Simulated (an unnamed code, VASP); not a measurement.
**Two plane-wave programs on W**

```
CELL_PARAMETERS angstrom
4.50203 0.00000 0.00000
-2.25102 3.89888 0.00000
0.00000 0.00000 19.67590
ATOMIC_POSITIONS crystal
W 0.83333 0.16667 0.41981
W 0.16667 0.83333 0.45614
W 0.50000 0.50000 0.50000
W 0.83333 0.16667 0.54386
W 0.16667 0.83333 0.58019
```

Alike in both runs: task single point; functional PBE; k mesh 9 × 9 × 1; occupations fermi-dirac, width 0.08 eV; no spin polarisation.

|  | VASP | unnamed code |
| --- | --- | --- |
| version | VASP 6.6.1 | unnamed code |
| potentials or method | VASP PAW PBE potentials, release 64 (W_sv) | PAW with the unnamed code's default frozen-core files, scalar-relativistic |
| plane-wave cutoff (eV) | 520 | 420 |
| valence electrons in the cell | 70 | 70 |

|  | VASP | unnamed code | unnamed code less VASP |
| --- | --- | --- | --- |
| rms of the force components (eV/Å) | 0.047 | 0.003 | -0.0438 |

Atom by atom the forces differ by 0.045 eV/Å (rms over components).

Neither program's run includes spin-orbit coupling.

Run times:

- unnamed code: 14 s of wall time on 2 threads of an AMD EPYC 9R45 (Zen 5), started by `dft run input.yaml --threads 2 --pin off --max-ram 4096MiB --backend cpu --events-out ev --progress --plain --runs-dir out`.

Each time is that of a single run on a shared host, so it is rough. A run may also have computed things that aren't shown. The unnamed code was a development build. These times show the scale of the cost.
